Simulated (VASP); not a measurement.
# LaS (Fm-3m) in VASP: notebook, part 2 of 2

VASP 6.6.1.

## Step 3: Relaxation of cell and atoms, LDA

File INCAR:

```
PREC = Accurate
ENCUT = 500
EDIFF = 1E-7
ISMEAR = -1
SIGMA = 0.15
LREAL = False
LASPH = True
NELM = 200
ALGO = Normal
ISIF = 3
LWAVE = False
LCHARG = False
GGA = CA
IBRION = 2
NSW = 80
EDIFFG = -0.001
GGA_COMPAT = False
NELMIN = 4
LMAXMIX = 6
```

File KPOINTS:

```
Automatic mesh
0
Gamma
  10 10 10
```

File POSCAR:

```
LaS
1.0
    0.0000000000      2.8840753759      2.8840753759
    2.8840753759      0.0000000000      2.8840753759
    2.8840753759      2.8840753759      0.0000000000
La S
1 1
Direct
    0.0000000000      0.0000000000      0.0000000000
    0.5000000000      0.5000000000      0.5000000000
```

Potentials or basis: VASP PAW LDA potentials, release 64 (La, S).

Started as:

```
cat potpaw_LDA.64/La/POTCAR potpaw_LDA.64/S/POTCAR > POTCAR
mpirun -np 1 vasp_std > vasp.out
```

OUTCAR:

```text
PREC = Accurate
   ENCUT = 500
   EDIFF = 1E-7
   ISMEAR = -1
   LREAL = False
   LASPH = True
   NELM = 200
   ISIF = 3
   GGA = CA
   IBRION = 2
   NSW = 80
   EDIFFG = -0.001
   NELMIN = 4

 ion  position               nearest neighbor table
   1  0.000  0.000  0.000-   2 2.88   2 2.88   2 2.88   2 2.88   2 2.88   2 2.88
   2  0.500  0.500  0.500-   1 2.88   1 2.88   1 2.88   1 2.88   1 2.88   1 2.88

  LATTYP: Found a face centered cubic cell.
 ALAT       =     5.7681507518

  Lattice vectors:

 A1 = (   0.0000000000,   2.8840753759,   2.8840753759)
 A2 = (   2.8840753759,   0.0000000000,   2.8840753759)
 A3 = (   2.8840753759,   2.8840753759,   0.0000000000)

Analysis of symmetry for initial positions (statically):
=====================================================================
 Subroutine PRICEL returns:
 Original cell was already a primitive cell.

 Routine SETGRP: Setting up the symmetry group for a
 face centered cubic supercell.

 Subroutine GETGRP returns: Found 48 space group operations
 (whereof 48 operations were pure point group operations)
 out of a pool of 48 trial point group operations.

The static configuration has the point symmetry O_h .

Analysis of symmetry for dynamics (positions and initial velocities):
=====================================================================
 Subroutine PRICEL returns:
 Original cell was already a primitive cell.

 Routine SETGRP: Setting up the symmetry group for a
 face centered cubic supercell.

 Subroutine GETGRP returns: Found 48 space group operations
 (whereof 48 operations were pure point group operations)
 out of a pool of 48 trial point group operations.

The dynamic configuration has the point symmetry O_h .

 Subroutine INISYM returns: Found 48 space group operations
 (whereof 48 operations are pure point group operations),
 and found     1 'primitive' translations

----------------------------------------------------------------------------------------

[... 135 lines left out ...]
 Free energy of the ion-electron system (eV)
  ---------------------------------------------------
  ext. energy  EPLUGINS =         0.00000000
  ---------------------------------------------------
  free energy    TOTEN  =       -14.85131845 eV

  energy without entropy =      -14.77232361  energy(sigma->0) =      -14.81182103

------------------------ aborting loop because EDIFF is reached ----------------------------------------

  FORCE on cell =-STRESS in cart. coord.  units (eV):
  Direction    XX          YY          ZZ          XY          YZ          ZX
  --------------------------------------------------------------------------------------
  -------------------------------------------------------------------------------------
  Total        0.0325241      0.0325241      0.0325241     -0.0000000     -0.0000000      0.0000000
  in kB        1.0860915      1.0860915      1.0860915     -0.0000000     -0.0000000      0.0000000
  external PRESSURE =       1.0860915 kB  Pullay stress =       0.0000000 kB
[... 59 lines left out ...]
--------------------------------------- Ionic step        3  -------------------------------------------

 number of electron      17.0000001 magnetization

 Free energy of the ion-electron system (eV)
  ---------------------------------------------------
  ext. energy  EPLUGINS =         0.00000000
  ---------------------------------------------------
  free energy    TOTEN  =       -14.85133833 eV

  energy without entropy =      -14.77221568  energy(sigma->0) =      -14.81177700

 E-fermi :   9.0851     XC(G=0): -10.5210

 val. band max:        9.0755237634   @ k =  -0.4000   0.3000   0.0000
 cond. band min:       9.1183654844   @ k =  -0.1000   0.1000   0.0000
 fundamental gap:      0.0428417210
 Fermi energy:         9.0851167414

 k-point     1 :       0.0000    0.0000    0.0000
  band No.  band energies     occupation
      1     -23.6342      2.00000
      2      -7.1710      2.00000
      3      -7.1710      2.00000
      4      -7.1710      2.00000
      5      -4.7321      2.00000
      6       5.9105      2.00000
      7       5.9105      2.00000
      8       5.9105      2.00000
      9       9.2832      0.42144
     10       9.2832      0.42144
     11       9.2832      0.42144
     12      10.3281      0.00050
[... 331 lines left out ...]
 k-point    24 :       0.4000    0.3000    0.0000
  band No.  band energies     occupation
      1     -23.5320      2.00000
      2      -8.0578      2.00000
      3      -7.4597      2.00000
      4      -7.4212      2.00000
      5      -4.1301      2.00000
      6       4.6334      2.00000
      7       5.5569      2.00000
      8       5.6458      2.00000
      9       7.7014      1.99980
     10      10.8209      0.00002
     11      10.8236      0.00002
     12      10.9112      0.00001

 [... further k-points ...]

------------------------ aborting loop because EDIFF is reached ----------------------------------------

  FORCE on cell =-STRESS in cart. coord.  units (eV):
  Direction    XX          YY          ZZ          XY          YZ          ZX
  --------------------------------------------------------------------------------------
  -------------------------------------------------------------------------------------
  Total       -0.0007463     -0.0007463     -0.0007463      0.0000000     -0.0000000      0.0000000
  in kB       -0.0248926     -0.0248926     -0.0248926      0.0000000     -0.0000000      0.0000000
  external PRESSURE =      -0.0248926 kB  Pullay stress =       0.0000000 kB
[... 17 lines left out ...]
  FREE ENERGIE OF THE ION-ELECTRON SYSTEM (eV)
  ---------------------------------------------------
  free  energy   TOTEN  =       -14.8513383259 eV

  energy  without entropy=      -14.7722156809  energy(sigma->0) =      -14.81177700

 reached required accuracy - stopping structural energy minimisation
```

OSZICAR:

```text
N       E                     dE             d eps       ncg     rms          rms(c)
DAV:   1     0.147653925091E+03    0.14765E+03   -0.61315E+03  1128   0.185E+03
DAV:   2     0.937799633546E-01   -0.14756E+03   -0.14403E+03  1688   0.266E+02
DAV:   3    -0.135062302141E+02   -0.13600E+02   -0.12838E+02  1656   0.117E+02
[... 22 lines left out ...]
DAV:   1    -0.148514561138E+02   -0.13710E-03   -0.34093E-03  1440   0.651E-01    0.659E-02
DAV:   2    -0.148513581986E+02    0.97915E-04   -0.33689E-04  1992   0.283E-01    0.242E-02
DAV:   3    -0.148513381316E+02    0.20067E-04   -0.95202E-05  1864   0.986E-02    0.101E-02
DAV:   4    -0.148513382556E+02   -0.12404E-06   -0.46561E-06  2200   0.186E-02    0.590E-03
DAV:   5    -0.148513383259E+02   -0.70236E-07   -0.56805E-07  1804   0.582E-03
   3 F= -.14851338E+02 E0= -.14811777E+02  d E =-.198794E-04
```

It took 68 s on 1 thread of Intel Xeon (Emerald Rapids), shared host; peak memory 0.18 GiB.

What came out:

```yaml
Free_energy: -14.8513 eV
Relaxed_volume: 24.02 Å³/atom
Relaxed_cell: a = 4.080 Å, b = 4.080 Å, c = 4.080 Å, α = 60.00°, β = 60.00°, γ = 60.00°
Space_group_after_relaxing_to_0.1_Å: Fm-3m (No. 225)
Energy_gained_by_relaxing: 0.0 meV/atom
Ionic_steps: 3
Pressure_after_relaxing: 0.0 GPa
Band_gap_on_the_k_mesh: zero (an odd number of electrons rules out a gap without spin polarisation)
```

Final structure:
```
CELL_PARAMETERS angstrom
0.00000 2.88523 2.88523
2.88523 0.00000 2.88523
2.88523 2.88523 0.00000
ATOMIC_POSITIONS crystal
La 0.00000 0.00000 0.00000
S 0.50000 0.50000 0.50000
```

Caveat: spin-orbit coupling is left out, which moves the levels of the heavy elements; an odd number of electrons without spin polarisation forces a metal; a magnetic or distorted state may lie lower.

The gap in the log of VASP goes by the Fermi energy; the results here count the filled bands.